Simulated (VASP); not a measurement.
Set up this calculation in VASP 6.6.1, as the native input.

* Task: single point
* Functional: PBEsol
* Potentials or basis: VASP PAW PBE potentials, release 64 (Ga_d, As, Sb)
* Cutoff: 400 eV
* k mesh: 6 × 6 × 2
* Occupations: fermi-dirac, width 0.05 eV
* Spin: no spin polarisation
* Dipole correction: no
* Further INCAR settings: ALGO = Normal; EDIFF = 1e-06; NBANDS = 46

The structure of Ga4Sb3As lies in POSCAR:

```
Ga4Sb3As
1.0
    2.8300000000      2.8300000000      0.0000000000
   -2.8300000000      2.8300000000      0.0000000000
    0.0000000000      0.0000000000     12.6224522636
Ga As Sb
4 1 3
Direct
    0.0000000000      0.0000000000      0.0008490000
    0.0000000000      0.0000000000      0.4838230000
    0.5000000000      0.5000000000      0.2253670000
    0.5000000000      0.5000000000      0.7423930000
    0.5000000000      0.0000000000      0.1131080000
    0.5000000000      0.0000000000      0.6131080000
    0.0000000000      0.5000000000      0.3551270000
    0.0000000000      0.5000000000      0.8710890000
```

One way to write it, as run:

INCAR

```
  PREC = Accurate
  ENCUT = 400
  EDIFF = 1E-6
  ISMEAR = -1
  SIGMA = 0.05
  LREAL = F
  LASPH = T
  NELM = 120
  ALGO = Normal
  ISIF = 2
  LWAVE = F
  LCHARG = F
  GGA = PS
  NBANDS = 46
  GGA_COMPAT = F
```

KPOINTS

```
regular mesh
0
Gamma
  6 6 2
```

Potentials or basis: VASP PAW PBE potentials, release 64 (Ga_d, As, Sb).

Launch:

```sh
$ cat potpaw_PBE.64/Ga_d/POTCAR potpaw_PBE.64/As/POTCAR potpaw_PBE.64/Sb/POTCAR > POTCAR
$ mpirun -np 1 vasp_std > vasp.out
```

Results of the run:

| Item | Value |
| --- | --- |
| Pressure | 4.2 GPa |
| Largest force | 0.005 eV/Å |
| Band gap on the k mesh | zero (bands 36 and 37 overlap by 0.15 eV) |

Caveat: the stress differs along the axes, from -0 to 6 GPa; semilocal functionals underestimate gaps, and a narrow one can read as zero; the PAW data sets were made with another functional, which shifts forces and pressure a little; spin-orbit coupling is left out, which moves the levels of the heavy elements.

Run time: 120 s on 1 thread of Intel(R) Xeon(R) Processor (Emerald Rapids) (shared host), peak memory 0.3 GiB.
